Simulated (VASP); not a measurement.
Runs of VASP 6.6.1 on SnOs. The structure is that of space group Pm-3m (No. 221), or close to it. The cells are those of the table. 

```tsv
task	cell	k mesh	gap on the mesh (eV)	pressure (GPa)
single point	a = 3.255 Å, 2 atoms	6 × 6 × 6	none	0.4
single point	a = 3.422 Å, 2 atoms	6 × 6 × 6	none	(a)
relaxation of cell and atoms	relaxed from a = 3.422 Å, 2 atoms	6 × 6 × 6	none	0.0
single point	a = 3.267, b = 3.267, c = 3.232 Å, 2 atoms	6 × 6 × 4	none	0.2
single point	a = 3.254 Å, 2 atoms	18 × 18 × 18	none	0.2
```

Alike in all rows: level PBE; potentials or basis VASP PAW PBE potentials, release 64 (Sn_d, Os); no spin polarisation; cutoff (eV) 600; smearing gaussian 0.1 eV.

**Question.** Estimate the missing entries.

**Answer.** (a) -20.0.

Caveats: some runs use coarse meshes; spin-orbit coupling is left out, which moves the levels of the heavy elements; the cell stands under tension (at least some runs).

A k mesh can miss the band edges, and the runs leave out spin-orbit coupling on Os, Sn.

A gap of «none» marks levels without a gap at the run's occupations.

Wall times with 2 atoms in the input: PBE single point (4 runs), 12 s to 1.8 min each; PBE cell relaxation, 1.7 min. They ran on one MPI rank of Intel Xeon (Emerald Rapids) or Intel Xeon 8481C. Launch command: `mpirun -np 1 vasp_std > vasp.out`. Each time covers all that its run computed. The hosts were shared with other jobs.
